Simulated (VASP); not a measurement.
# InSb in VASP: single point with PBE+D3(BJ)

Aim: the single point of InSb with PBE+D3(BJ).

All numbers are computed with VASP 6.6.1; they aren't measurements. Logs are shortened: lines on timing, memory, paths and dates and some standing lists are left out, and cuts for length are marked.

### Step 1. The cell of the first run

The cell holds a slab with vacuum, 4 atoms: a = 4.645 Å, b = 4.645 Å, c = 19.049 Å, α = 90.00°, β = 90.00°, γ = 120.00°.

### Step 2. Single point, PBE+D3(BJ) (layers slid over each other)

INCAR reads:

```
SYSTEM = InSb
PREC = Accurate
ENCUT = 400
EDIFF = 1E-6
ISMEAR = 0
SIGMA = 0.05
LREAL = .False.
LASPH = .True.
NELM = 120
ALGO = Normal
ISIF = 2
LWAVE = .False.
LCHARG = .False.
LDIPOL = .True.
IDIPOL = 3
DIPOL = 0.5 0.5 0.377
GGA = PE
IVDW = 12
NBANDS = 26
GGA_COMPAT = .False.
NELMDL = -8
```

KPOINTS reads:

```
regular mesh
0
Gamma
  6 6 1
  0 0 0
```

POSCAR reads:

```
InSb
1.0
    4.6453220850      0.0000000000      0.0000000000
   -2.3226610425      4.0229669344      0.0000000000
    0.0000000000      0.0000000000     19.0491155792
In Sb
2 2
Direct
    0.3333333333      0.6666666667      0.2768925291
    0.6666666667      0.5555555556      0.5170379453
    0.6666666667      0.3333333333      0.2362314398
    0.3333333333      0.8888888889      0.4763768560
```

Potentials or basis: VASP PAW PBE potentials, release 64 (In_d, Sb).

The run is started by

```sh
$ cat potpaw_PBE.64/In_d/POTCAR potpaw_PBE.64/Sb/POTCAR > POTCAR
$ mpirun -np 1 vasp_std > vasp.out
```

OUTCAR:

```text
SYSTEM = InSb
   PREC = Accurate
   ENCUT = 400
   EDIFF = 1E-6
   ISMEAR = 0
   LREAL = .False.
   LASPH = .True.
   NELM = 120
   ISIF = 2
   GGA = PE
   IVDW = 12
   NELMDL = -8
 IVDW          = 12

 ion  position               nearest neighbor table
   1  0.333  0.667  0.277-   3 2.79   3 2.79   3 2.79
   2  0.667  0.556  0.517-   4 2.79   4 2.79   4 2.79
   3  0.667  0.333  0.236-   1 2.79   1 2.79   1 2.79
   4  0.333  0.889  0.476-   2 2.79   2 2.79   2 2.79

  LATTYP: Found a hexagonal cell.
 ALAT       =     4.6453220850
 C/A-ratio  =     4.1007093223

  Lattice vectors:

 A1 = (   4.6453220850,   0.0000000000,   0.0000000000)
 A2 = (  -2.3226610425,   4.0229669344,   0.0000000000)
 A3 = (   0.0000000000,   0.0000000000,  19.0491155792)

Analysis of symmetry for initial positions (statically):
=====================================================================
 Subroutine PRICEL returns:
 Original cell was already a primitive cell.

 Routine SETGRP: Setting up the symmetry group for a
 hexagonal supercell.

 Subroutine GETGRP returns: Found  1 space group operations
 (whereof  1 operations were pure point group operations)
 out of a pool of 24 trial point group operations.

The static configuration has the point symmetry C_1 .

Analysis of symmetry for dynamics (positions and initial velocities):
=====================================================================
 Subroutine PRICEL returns:
 Original cell was already a primitive cell.

 Routine SETGRP: Setting up the symmetry group for a
 hexagonal supercell.

 Subroutine GETGRP returns: Found  1 space group operations
 (whereof  1 operations were pure point group operations)
 out of a pool of 24 trial point group operations.

The dynamic configuration has the point symmetry C_1 .

 Subroutine INISYM returns: Found  1 space group operations
 (whereof  1 operations are pure point group operations),
 and found     1 'primitive' translations

----------------------------------------------------------------------------------------

                                     Primitive cell

  volume of cell :     355.9894

  direct lattice vectors                    reciprocal lattice vectors
     4.645322085  0.000000000  0.000000000     0.215270326  0.124286381  0.000000000
    -2.322661043  4.022966934  0.000000000     0.000000000  0.248572761  0.000000000
     0.000000000  0.000000000 19.049115579     0.000000000  0.000000000  0.052495876

  length of vectors
     4.645322085  4.645322085 19.049115579     0.248572761  0.248572761  0.052495876

  position of ions in fractional coordinates (direct lattice)
     0.333333333  0.666666667  0.276892529
     0.666666667  0.555555556  0.517037945
     0.666666667  0.333333333  0.236231440
     0.333333333  0.888888889  0.476376856

  ion indices of the primitive-cell ions
   primitive index   ion index
                 1           1
                 2           2
                 3           3
                 4           4

----------------------------------------------------------------------------------------

 KPOINTS: regular mesh

Automatic generation of k-mesh.
 Grid dimensions read from file:
 generate k-points for:    6    6    1

 Generating k-lattice:

  Cartesian coordinates                     Fractional coordinates (reciprocal lattice)
     0.035878388  0.020714397  0.000000000     0.166666667  0.000000000  0.000000000
     0.000000000  0.041428794  0.000000000     0.000000000  0.166666667  0.000000000
     0.000000000  0.000000000  0.052495876     0.000000000  0.000000000  1.000000000

  Length of vectors
     0.041428794  0.041428794  0.052495876

  Shift w.r.t. Gamma in fractional coordinates (k-lattice)
     0.000000000  0.000000000  0.000000000

 Subroutine IBZKPT returns following result:
 ===========================================

 Found     20 irreducible k-points:

 Following reciprocal coordinates:
            Coordinates               Weight
  0.000000  0.000000  0.000000      1.000000
  0.166667  0.000000  0.000000      2.000000
  0.000000  0.166667  0.000000      2.000000
 -0.166667  0.166667  0.000000      2.000000
  0.333333 -0.000000  0.000000      2.000000
  0.000000  0.333333  0.000000      2.000000
[... 12 lines left out ...]
  0.500000 -0.166667  0.000000      2.000000
  0.333333  0.333333  0.000000      2.000000
   k-points           NKPTS =     20   k-points in BZ     NKDIM =     20   number of bands    NBANDS=     26
   number of dos      NEDOS =    301   number of ions     NIONS =      4
   total plane-waves  NPLWV = 113400
   dimension x,y,z NGX =    30 NGY =   30 NGZ =  126
   dimension x,y,z NGXF=    60 NGYF=   60 NGZF=  252
   ions per type =               2   2
   NGX,Y,Z   is equivalent  to a cutoff of  10.74, 10.74, 11.00 a.u.
   NGXF,Y,Z  is equivalent  to a cutoff of  21.47, 21.47, 21.99 a.u.
 SYSTEM =  InSb
   PREC   = accura    normal or accurate (medium, high low for compatibility)
   ISTART =      0    job   : 0-new  1-cont  2-samecut
   ICHARG =      2    charge: 1-file 2-atom 10-const
   ISPIN  =      1    spin polarized calculation?
   LNONCOLLINEAR =      F non collinear calculations
   LSORBIT =      F    spin-orbit coupling
   LASPH  =      T    aspherical Exc in radial PAW
   ENCUT  =  400.0 eV  29.40 Ry    5.42 a.u.   7.58  7.58 31.06*2*pi/ulx,y,z
   NELM   =    120;   NELMIN=  2; NELMDL= -8     # of ELM steps
   EDIFF  = 0.1E-05   stopping-criterion for ELM
   LREAL  =      F    real-space projection
   EDIFFG = 0.1E-04   stopping-criterion for IOM
   NSW    =      0    number of steps for IOM
   IBRION =     -1    ionic relax: 0-MD 1-quasi-New 2-CG
   NFREE  =      0    steps in history (QN), initial steepest desc. (CG)
   ISIF   =      2    stress and relaxation
   ISYM   =      2    0-nonsym 1-usesym 2-fastsym
   POTIM  = 0.5000    time-step for ionic-motion
   TEBEG  =    0.0;   TEEND  =   0.0 temperature during run
   PSTRESS=    0.0 pullay stress
   NELECT =      36.0000    total number of electrons
   NUPDOWN=      -1.0000    fix difference up-down
   EMIN   =  10.00;   EMAX   =-10.00  energy-range for DOS
   EFERMI =   0.00;   METHOD = LEGACY
   ISMEAR =     0;   SIGMA  =   0.05  broadening in eV -4-tet -1-fermi 0-gaus
   EFERMI_NEDOS =   21; number of points for ismear=-14 and -15
   IALGO  =     38    algorithm
   IMIX   =      4    mixing-type and parameters
     AMIX     =   0.40;   BMIX     =  1.00
     AMIX_MAG =   1.60;   BMIX_MAG =  1.00
  volume/ion in A,a.u.               =      89.00       600.58
  Fermi-wavevector in a.u.,A,eV,Ry     =   0.762717  1.441326  7.915011  0.581737
  Thomas-Fermi vector in A             =   1.862240
   LORBIT       =      0    0 simple, 1 ext, 2 COOP (PROOUT), +10 PAW based schemes
   GGA     = PE    functional components
   LHFCALC =     F    Hartree Fock is set to
   AEXX    =    0.0000 exact exchange contribution
   IVDW    =    12    specifies the selected vdW correction
   LEPSILON=     F    determine dielectric tensor
   LRPA    =     F    only Hartree local field effects (RPA)
 non-spin polarized calculation
 Gauss-broadening in eV      SIGMA  =   0.05
  energy-cutoff  :      400.00
  volume of cell :      355.99
 maximum number of plane-waves:      6493
   NGX = 15   NGY = 15   NGZ = 63

 number of electron      36.0000008 magnetization

 dipolmoment           0.000000      0.000000     -0.149201 electrons x Angstroem

 Free energy of the ion-electron system (eV)
  ---------------------------------------------------
  ext. energy  EPLUGINS =         0.00000000
  ---------------------------------------------------
  free energy    TOTEN  =       -12.45117946 eV

  energy without entropy =      -12.45015375  energy(sigma->0) =      -12.45066660

 E-fermi :  -0.7857     XC(G=0):  -4.1606

 val. band max:       -0.8323836909   @ k =   0.0000   0.0000   0.0000
 cond. band min:      -0.7495502035   @ k =   0.0000   0.0000   0.0000
 fundamental gap:      0.0828334875
 Fermi energy:        -0.7857104827

 k-point     1 :       0.0000    0.0000    0.0000
  band No.  band energies     occupation
      1     -15.7823      2.00000
      2     -15.7197      2.00000
      3     -15.7193      2.00000
      4     -15.6463      2.00000
      5     -15.6443      2.00000
      6     -15.0544      2.00000
[... 18 lines left out ...]
     25       3.1558      0.00000
     26       3.2779      0.00000

 k-point     2 :       0.1667    0.0000    0.0000
  band No.  band energies     occupation
      1     -15.7778      2.00000
      2     -15.7254      2.00000
      3     -15.7185      2.00000
      4     -15.6476      2.00000
      5     -15.6399      2.00000
      6     -15.0503      2.00000
[... 18 lines left out ...]
     25       3.3468      0.00000
     26       3.4057      0.00000

 k-point     3 :       0.0000    0.1667    0.0000
  band No.  band energies     occupation
      1     -15.7775      2.00000
      2     -15.7256      2.00000
      3     -15.7183      2.00000
      4     -15.6491      2.00000
      5     -15.6387      2.00000
      6     -15.0504      2.00000
[... 18 lines left out ...]
     25       3.3144      0.00000
     26       3.4110      0.00000

 k-point     4 :      -0.1667    0.1667    0.0000
  band No.  band energies     occupation
      1     -15.7778      2.00000
      2     -15.7251      2.00000
      3     -15.7188      2.00000
      4     -15.6475      2.00000
      5     -15.6399      2.00000
      6     -15.0500      2.00000
[... 18 lines left out ...]
     25       3.3112      0.00000
     26       3.5046      0.00000

 k-point     5 :       0.3333   -0.0000    0.0000
  band No.  band energies     occupation
      1     -15.7713      2.00000
      2     -15.7346      2.00000
      3     -15.7175      2.00000
      4     -15.6526      2.00000
      5     -15.6274      2.00000
      6     -15.0452      2.00000
[... 18 lines left out ...]
     25       4.4379      0.00000
     26       4.5224      0.00000

 k-point     6 :       0.0000    0.3333    0.0000
  band No.  band energies     occupation
      1     -15.7701      2.00000
      2     -15.7355      2.00000
      3     -15.7170      2.00000
      4     -15.6545      2.00000
      5     -15.6264      2.00000
      6     -15.0455      2.00000
[... 311 lines left out ...]
 k-point    17 :      -0.3333    0.5000    0.0000
  band No.  band energies     occupation
      1     -15.7667      2.00000
      2     -15.7382      2.00000
      3     -15.7189      2.00000
      4     -15.6538      2.00000
      5     -15.6233      2.00000
      6     -15.0402      2.00000
[... 18 lines left out ...]
     25       4.4456      0.00000
     26       4.7559      0.00000

 k-point    18 :       0.1667    0.3333    0.0000
  band No.  band energies     occupation
      1     -15.7654      2.00000
      2     -15.7393      2.00000
      3     -15.7184      2.00000
      4     -15.6550      2.00000
      5     -15.6228      2.00000
      6     -15.0420      2.00000
[... 18 lines left out ...]
     25       4.4047      0.00000
     26       4.7964      0.00000

 k-point    19 :       0.5000   -0.1667    0.0000
  band No.  band energies     occupation
      1     -15.7668      2.00000
      2     -15.7383      2.00000
      3     -15.7187      2.00000
      4     -15.6535      2.00000
      5     -15.6234      2.00000
      6     -15.0412      2.00000
[... 18 lines left out ...]
     25       4.4963      0.00000
     26       4.7531      0.00000

 k-point    20 :       0.3333    0.3333    0.0000
  band No.  band energies     occupation
      1     -15.7614      2.00000
      2     -15.7415      2.00000
      3     -15.7201      2.00000
      4     -15.6536      2.00000
      5     -15.6229      2.00000
      6     -15.0370      2.00000
[... 18 lines left out ...]
     25       4.4393      0.00000
     26       4.7294      0.00000

------------------------ aborting loop because EDIFF is reached ----------------------------------------

 vacuum level on the upper side and lower side of the slab       (xc-potential included)        -0.706         0.623

 Edisp (eV)   -0.77752

 E8    (eV) :    -0.3844

  FORCE on cell =-STRESS in cart. coord.  units (eV):
  Direction    XX          YY          ZZ          XY          YZ          ZX
  --------------------------------------------------------------------------------------
  -------------------------------------------------------------------------------------
  Total      -0.08777     0.07146    -0.89290     0.06555    -0.15373     0.02665
  in kB      -0.39500     0.32160    -4.01860     0.29500    -0.69188     0.11992
  external pressure =       -1.36 kB  Pullay stress =        0.00 kB

 VOLUME and BASIS-vectors are now :
 -----------------------------------------------------------------------------
  energy-cutoff  :      400.00
  volume of cell :      355.99
      direct lattice vectors                 reciprocal lattice vectors
     4.645322085  0.000000000  0.000000000     0.215270326  0.124286381  0.000000000
    -2.322661043  4.022966934  0.000000000     0.000000000  0.248572761  0.000000000
     0.000000000  0.000000000 19.049115579     0.000000000  0.000000000  0.052495876

 POSITION                                       TOTAL-FORCE (eV/Angst)
 -----------------------------------------------------------------------------------
     -0.00000      2.68198      5.27456        -0.029336      0.025097      0.257985
      1.80651      2.23498      9.84912         0.016993      0.010338     -0.032589
      2.32266      1.34099      4.50000         0.021622      0.014525     -0.033851
     -0.51615      3.57597      9.07456        -0.009279     -0.049960     -0.191545
 -----------------------------------------------------------------------------------
    total drift:                                0.000329     -0.000680     -0.000411

  FREE ENERGIE OF THE ION-ELECTRON SYSTEM (eV)
  ---------------------------------------------------
  free  energy   TOTEN  =       -13.2287041684 eV

  energy  without entropy=      -13.2276784551  energy(sigma->0) =      -13.22819131

 vacuum level on the upper side and lower side of the slab         2.818         4.250
```

Run time: 3.4 min. Hardware: 1 thread of Intel Xeon 8481C, shared host; peak memory 0.39 GiB.

Results:

* Free energy: -13.2287 eV
* Largest force: 0.261 eV/Å
* Band gap on the k mesh: 0.08 eV
* Dispersion energy per atom: -0.194 eV

Forces in eV/Å, atoms in the order of the input:
```
In  -0.029  0.025  0.258
In   0.017  0.010 -0.033
Sb   0.022  0.015 -0.034
Sb  -0.009 -0.050 -0.192
```

Caveat: the cell differs from its parent crystal (layers slid over each other); semilocal functionals underestimate gaps, and a narrow one can read as zero; spin-orbit coupling is left out, which moves the levels of the heavy elements.
